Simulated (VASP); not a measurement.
# TePb (Pm-3m) in VASP: a series of runs

TePb is run at these levels: RPBE, PBEsol, PBEsol-based screened hybrid with 25 % exact exchange; tasks: single point, relaxation of cell and atoms.

All numbers are computed with VASP 6.6.1; they aren't measurements. Logs are shortened: lines on timing, memory, paths and dates and some standing lists are left out, and cuts for length are marked.

### 1 The cell of the first run

The structure is cubic, space group Pm-3m (No. 221). Conventional cell: a = 4.053 Å, b = 4.053 Å, c = 4.053 Å, α = 90.00°, β = 90.00°, γ = 90.00°. Pb (site symmetry m-3m) has 8 Te at 3.51 Å and 6 Pb at 4.05 Å within 4.6 Å. Te (site symmetry m-3m) has 8 Pb at 3.51 Å and 6 Te at 4.05 Å within 4.6 Å.

### 2 Single point, RPBE

INCAR

```
SYSTEM = TePb
  PREC = Accurate
  ENCUT = 520
  EDIFF = 1E-6
  ISMEAR = -1
  SIGMA = 0.05
  LREAL = .False.
  LASPH = .True.
  NELM = 80
  ALGO = Normal
  ISIF = 2
  LWAVE = .False.
  LCHARG = .False.
  GGA = RP
  NBANDS = 17
```

KPOINTS

```
Automatic mesh
0
Gamma
  7 7 7
  0 0 0
```

POSCAR

```
TePb
1.0
    4.0533327726      0.0000000000      0.0000000000
    0.0000000000      4.0533327726      0.0000000000
    0.0000000000      0.0000000000      4.0533327726
Pb Te
1 1
Direct
    0.0000000000      0.0000000000      0.0000000000
    0.5000000000      0.5000000000      0.5000000000
```

Potentials or basis: VASP PAW PBE potentials, release 64 (Pb_d, Te).

Started as:

```console
$ cat potpaw_PBE.64/Pb_d/POTCAR potpaw_PBE.64/Te/POTCAR > POTCAR
$ mpirun -np 1 vasp_std > vasp.out
```

OUTCAR:

```text
SYSTEM = TePb
   PREC = Accurate
   ENCUT = 520
   EDIFF = 1E-6
   ISMEAR = -1
   LREAL = .False.
   LASPH = .True.
   NELM = 80
   ISIF = 2
   GGA = RP

 ion  position               nearest neighbor table
   1  0.000  0.000  0.000-   2 3.51   2 3.51   2 3.51   2 3.51   2 3.51   2 3.51   2 3.51   2 3.51

   2  0.500  0.500  0.500-   1 3.51   1 3.51   1 3.51   1 3.51   1 3.51   1 3.51   1 3.51   1 3.51

  LATTYP: Found a simple cubic cell.
 ALAT       =     4.0533327726

  Lattice vectors:

 A1 = (   4.0533327726,   0.0000000000,   0.0000000000)
 A2 = (   0.0000000000,   4.0533327726,   0.0000000000)
 A3 = (   0.0000000000,   0.0000000000,   4.0533327726)

Analysis of symmetry for initial positions (statically):
=====================================================================
 Subroutine PRICEL returns:
 Original cell was already a primitive cell.

 Routine SETGRP: Setting up the symmetry group for a
 simple cubic supercell.

 Subroutine GETGRP returns: Found 48 space group operations
 (whereof 48 operations were pure point group operations)
 out of a pool of 48 trial point group operations.

The static configuration has the point symmetry O_h .

Analysis of symmetry for dynamics (positions and initial velocities):
=====================================================================
 Subroutine PRICEL returns:
 Original cell was already a primitive cell.

 Routine SETGRP: Setting up the symmetry group for a
 simple cubic supercell.

 Subroutine GETGRP returns: Found 48 space group operations
 (whereof 48 operations were pure point group operations)
 out of a pool of 48 trial point group operations.

The dynamic configuration has the point symmetry O_h .

 Subroutine INISYM returns: Found 48 space group operations
 (whereof 48 operations are pure point group operations),
 and found     1 'primitive' translations

----------------------------------------------------------------------------------------

                                     Primitive cell

  volume of cell :      66.5943

  direct lattice vectors                    reciprocal lattice vectors
     4.053332773  0.000000000  0.000000000     0.246710560  0.000000000  0.000000000
     0.000000000  4.053332773  0.000000000     0.000000000  0.246710560  0.000000000
     0.000000000  0.000000000  4.053332773     0.000000000  0.000000000  0.246710560

  length of vectors
     4.053332773  4.053332773  4.053332773     0.246710560  0.246710560  0.246710560

  position of ions in fractional coordinates (direct lattice)
     0.000000000  0.000000000  0.000000000
     0.500000000  0.500000000  0.500000000

  ion indices of the primitive-cell ions
   primitive index   ion index
                 1           1
                 2           2

----------------------------------------------------------------------------------------

 KPOINTS: Automatic mesh

Automatic generation of k-mesh.
 Grid dimensions read from file:
 generate k-points for:    7    7    7

 Generating k-lattice:

  Cartesian coordinates                     Fractional coordinates (reciprocal lattice)
     0.035244366  0.000000000  0.000000000     0.142857143  0.000000000  0.000000000
     0.000000000  0.035244366  0.000000000     0.000000000  0.142857143  0.000000000
     0.000000000  0.000000000  0.035244366     0.000000000  0.000000000  0.142857143

  Length of vectors
     0.035244366  0.035244366  0.035244366

  Shift w.r.t. Gamma in fractional coordinates (k-lattice)
     0.000000000  0.000000000  0.000000000

 Subroutine IBZKPT returns following result:
 ===========================================

 Found     20 irreducible k-points:

 Following reciprocal coordinates:
            Coordinates               Weight
  0.000000  0.000000  0.000000      1.000000
  0.142857  0.000000  0.000000      6.000000
  0.285714  0.000000  0.000000      6.000000
  0.428571  0.000000  0.000000      6.000000
  0.142857  0.142857  0.000000     12.000000
  0.285714  0.142857  0.000000     24.000000
[... 12 lines left out ...]
  0.428571  0.428571  0.285714     24.000000
  0.428571  0.428571  0.428571      8.000000
   k-points           NKPTS =     20   k-points in BZ     NKDIM =     20   number of bands    NBANDS=     17
   number of dos      NEDOS =    301   number of ions     NIONS =      2
   total plane-waves  NPLWV =  27000
   dimension x,y,z NGX =    30 NGY =   30 NGZ =   30
   dimension x,y,z NGXF=    60 NGYF=   60 NGZF=   60
   ions per type =               1   1
   NGX,Y,Z   is equivalent  to a cutoff of  12.30, 12.30, 12.30 a.u.
   NGXF,Y,Z  is equivalent  to a cutoff of  24.61, 24.61, 24.61 a.u.
 SYSTEM =  TePb
   PREC   = accura    normal or accurate (medium, high low for compatibility)
   ISTART =      0    job   : 0-new  1-cont  2-samecut
   ICHARG =      2    charge: 1-file 2-atom 10-const
   ISPIN  =      1    spin polarized calculation?
   LNONCOLLINEAR =      F non collinear calculations
   LSORBIT =      F    spin-orbit coupling
   LASPH  =      T    aspherical Exc in radial PAW
   ENCUT  =  520.0 eV  38.22 Ry    6.18 a.u.   7.54  7.54  7.54*2*pi/ulx,y,z
   NELM   =     80;   NELMIN=  2; NELMDL= -5     # of ELM steps
   EDIFF  = 0.1E-05   stopping-criterion for ELM
   LREAL  =      F    real-space projection
   EDIFFG = 0.1E-04   stopping-criterion for IOM
   NSW    =      0    number of steps for IOM
   IBRION =     -1    ionic relax: 0-MD 1-quasi-New 2-CG
   NFREE  =      0    steps in history (QN), initial steepest desc. (CG)
   ISIF   =      2    stress and relaxation
   ISYM   =      2    0-nonsym 1-usesym 2-fastsym
   POTIM  = 0.5000    time-step for ionic-motion
   TEBEG  =    0.0;   TEEND  =   0.0 temperature during run
   PSTRESS=    0.0 pullay stress
   NELECT =      20.0000    total number of electrons
   NUPDOWN=      -1.0000    fix difference up-down
   EMIN   =  10.00;   EMAX   =-10.00  energy-range for DOS
   EFERMI =   0.00;   METHOD = LEGACY
   ISMEAR =    -1;   SIGMA  =   0.05  broadening in eV -4-tet -1-fermi 0-gaus
   EFERMI_NEDOS =   21; number of points for ismear=-14 and -15
   IALGO  =     38    algorithm
   IMIX   =      4    mixing-type and parameters
     AMIX     =   0.40;   BMIX     =  1.00
     AMIX_MAG =   1.60;   BMIX_MAG =  1.00
  volume/ion in A,a.u.               =      33.30       224.70
  Fermi-wavevector in a.u.,A,eV,Ry     =   1.096325  2.071753 16.353224  1.201928
  Thomas-Fermi vector in A             =   2.232665
   LORBIT       =      0    0 simple, 1 ext, 2 COOP (PROOUT), +10 PAW based schemes
   GGA     = RP    functional components
   LHFCALC =     F    Hartree Fock is set to
   AEXX    =    0.0000 exact exchange contribution
   IVDW    =     0    specifies the selected vdW correction
   LEPSILON=     F    determine dielectric tensor
   LRPA    =     F    only Hartree local field effects (RPA)
 non-spin polarized calculation
  energy-cutoff  :      520.00
  volume of cell :       66.59
 maximum number of plane-waves:      1813
 NGX is ok and might be reduce to    30

 number of electron      20.0000009 magnetization

 Free energy of the ion-electron system (eV)
  ---------------------------------------------------
  ext. energy  EPLUGINS =         0.00000000
  ---------------------------------------------------
  free energy    TOTEN  =        -6.34285788 eV

  energy without entropy =       -6.33213639  energy(sigma->0) =       -6.33749713

 E-fermi :   6.1105     XC(G=0):  -9.4049

 val. band max:        6.0835339668   @ k =   0.4286   0.2857   0.0000
 cond. band min:       6.1843952788   @ k =   0.4286   0.4286   0.2857
 fundamental gap:      0.1008613120
 Fermi energy:         6.1105031146

 k-point     1 :       0.0000    0.0000    0.0000
  band No.  band energies     occupation
      1     -11.1964      2.00000
      2     -11.1964      2.00000
      3     -11.1218      2.00000
      4     -11.1218      2.00000
      5     -11.1218      2.00000
      6      -5.8167      2.00000
[... 9 lines left out ...]
     16      15.5943      0.00000
     17      16.9217      0.00000

 k-point     2 :       0.1429    0.0000    0.0000
  band No.  band energies     occupation
      1     -11.1959      2.00000
      2     -11.1853      2.00000
      3     -11.1258      2.00000
      4     -11.1258      2.00000
      5     -11.1215      2.00000
      6      -5.6630      2.00000
[... 9 lines left out ...]
     16      16.0823      0.00000
     17      16.3614      0.00000

 k-point     3 :       0.2857    0.0000    0.0000
  band No.  band energies     occupation
      1     -11.1947      2.00000
      2     -11.1602      2.00000
      3     -11.1347      2.00000
      4     -11.1347      2.00000
      5     -11.1209      2.00000
      6      -5.2294      2.00000
[... 9 lines left out ...]
     16      14.3754      0.00000
     17      16.5204      0.00000

 k-point     4 :       0.4286    0.0000    0.0000
  band No.  band energies     occupation
      1     -11.1937      2.00000
      2     -11.1418      2.00000
      3     -11.1418      2.00000
      4     -11.1402      2.00000
      5     -11.1203      2.00000
      6      -4.6805      2.00000
[... 9 lines left out ...]
     16      16.5043      0.00000
     17      17.3517      0.00000
[... 263 lines left out ...]
      1     -11.1602      2.00000
      2     -11.1556      2.00000
      3     -11.1464      2.00000
      4     -11.1377      2.00000
      5     -11.1174      2.00000
      6      -3.9645      2.00000
[... 9 lines left out ...]
     16      15.4095      0.00000
     17      17.7541      0.00000

 k-point    19 :       0.4286    0.4286    0.2857
  band No.  band energies     occupation
      1     -11.1682      2.00000
      2     -11.1547      2.00000
      3     -11.1542      2.00000
      4     -11.1271      2.00000
      5     -11.1061      2.00000
      6      -3.7624      2.00000
[... 9 lines left out ...]
     16      16.8948      0.00000
     17      18.0348      0.00000

 k-point    20 :       0.4286    0.4286    0.4286
  band No.  band energies     occupation
      1     -11.1647      2.00000
      2     -11.1633      2.00000
      3     -11.1633      2.00000
      4     -11.1057      2.00000
      5     -11.1057      2.00000
      6      -3.6178      2.00000
[... 9 lines left out ...]
     16      18.2241      0.00000
     17      20.1316      0.00000

------------------------ aborting loop because EDIFF is reached ----------------------------------------

  FORCE on cell =-STRESS in cart. coord.  units (eV):
  Direction    XX          YY          ZZ          XY          YZ          ZX
  --------------------------------------------------------------------------------------
  -------------------------------------------------------------------------------------
  Total       -0.0248403     -0.0248403     -0.0248403      0.0000000     -0.0000000     -0.0000000
  in kB       -0.5976273     -0.5976273     -0.5976273      0.0000000     -0.0000000     -0.0000000
  external PRESSURE =      -0.5976273 kB  Pullay stress =       0.0000000 kB

 VOLUME and BASIS-vectors are now :
 -----------------------------------------------------------------------------
  energy-cutoff  :      520.00
  volume of cell :       66.59
      direct lattice vectors                 reciprocal lattice vectors
     4.053332773  0.000000000  0.000000000     0.246710560  0.000000000  0.000000000
     0.000000000  4.053332773  0.000000000     0.000000000  0.246710560  0.000000000
     0.000000000  0.000000000  4.053332773     0.000000000  0.000000000  0.246710560

 POSITION                                       TOTAL-FORCE (eV/Angst)
 -----------------------------------------------------------------------------------
      0.00000      0.00000      0.00000         0.000000      0.000000      0.000000
      2.02667      2.02667      2.02667         0.000000      0.000000      0.000000
 -----------------------------------------------------------------------------------
    total drift:                                0.000000     -0.000000     -0.000000

  FREE ENERGIE OF THE ION-ELECTRON SYSTEM (eV)
  ---------------------------------------------------
  free  energy   TOTEN  =        -6.3428578760 eV

  energy  without entropy=       -6.3321363880  energy(sigma->0) =       -6.33749713
```

It took 8.8 s on 1 thread of Intel Xeon 6975P-C (Granite Rapids), shared host; peak memory 0.17 GiB.

Results:

* Free energy: -6.3429 eV
* Pressure: -0.1 GPa
* Band gap on the k mesh: zero (bands 10 and 11 overlap by 0.67 eV)

Levels at points of the mesh, in eV from the Fermi level:
```csv
k point,band 7,band 8,band 9,band 10,band 11,band 12,band 13,band 14
"(0.00, 0.00, 0.00)",-6.89,-1.51,-1.51,-1.51,4.05,4.05,5.00,5.00
```

Caveat: semilocal functionals underestimate gaps, and a narrow one can read as zero; the PAW data sets were made with another functional, which shifts forces and pressure a little; spin-orbit coupling is left out, which moves the levels of the heavy elements.

### 3 Relaxation of cell and atoms, RPBE

This run uses another cell than the first one, of 32.05 Å³/atom.

INCAR

```
PREC = Accurate
ENCUT = 600
EDIFF = 1E-6
ISMEAR = -1
SIGMA = 0.05
LREAL = False
LASPH = True
NELM = 80
ALGO = Normal
ISIF = 3
LWAVE = False
LCHARG = False
GGA = RP
IBRION = 2
NSW = 60
EDIFFG = -0.01
```

KPOINTS

```
regular mesh
0
Gamma
  7 7 7
```

POSCAR

```
TePb
1.0
    4.0022870000      0.0000000000      0.0000000000
    0.0000000000      4.0022870000      0.0000000000
    0.0000000000      0.0000000000      4.0022870000
Pb Te
1 1
Direct
    0.0000000000      0.0000000000      0.0000000000
    0.5000000000      0.5000000000      0.5000000000
```

Potentials or basis: VASP PAW PBE potentials, release 64 (Pb_d, Te).

Started as:

```console
$ cat potpaw_PBE.64/Pb_d/POTCAR potpaw_PBE.64/Te/POTCAR > POTCAR
$ mpirun -np 1 vasp_std > vasp.out
```

Run time: 16 s. Hardware: 1 thread of Intel Xeon 6975P-C (Granite Rapids), shared host; peak memory 0.2 GiB.

The run converged. Its results:

| Item | Value |
| --- | --- |
| Free energy | -6.3427 eV |
| Relaxed volume | 33.30 Å³/atom |
| Relaxed cell | a = 4.054 Å, b = 4.054 Å, c = 4.054 Å, α = 90.00°, β = 90.00°, γ = 90.00° |
| Space group after relaxing (to 0.1 Å) | Pm-3m (No. 221) |
| Energy gained by relaxing | 5.7 meV/atom |
| Ionic steps | 3 |
| Pressure after relaxing | 0.0 GPa |
| Band gap on the k mesh | zero (bands 10 and 11 overlap by 0.67 eV) |

The path:
```tsv
step	energy change (eV)	largest force (eV/Å)	pressure (GPa)	volume (Å³)
1	0.0000	0.0000	1.51	64.11
2	-0.0113	0.0000	-0.19	66.96
3	-0.0115	0.0000	0.00	66.61
```

Final structure:
```xyz
2
Lattice="4.0536 0.0000 0.0000 0.0000 4.0536 0.0000 0.0000 0.0000 4.0536" Properties=species:S:1:pos:R:3 pbc="T T T"
Pb    0.0000    0.0000    0.0000
Te    2.0268    2.0268    2.0268
```

Levels at points of the mesh, in eV from the Fermi level:
```
           k point  band 8  band 9  band 10  band 11  band 12  band 13
(0.00, 0.00, 0.00)   -1.51   -1.51    -1.51     4.05     4.05     5.00
```

Caveat: semilocal functionals underestimate gaps, and a narrow one can read as zero; the PAW data sets were made with another functional, which shifts forces and pressure a little; spin-orbit coupling is left out, which moves the levels of the heavy elements.

(Continued in part 2 of 2.)

The gap in the log of VASP goes by the Fermi energy; the results here count the filled bands.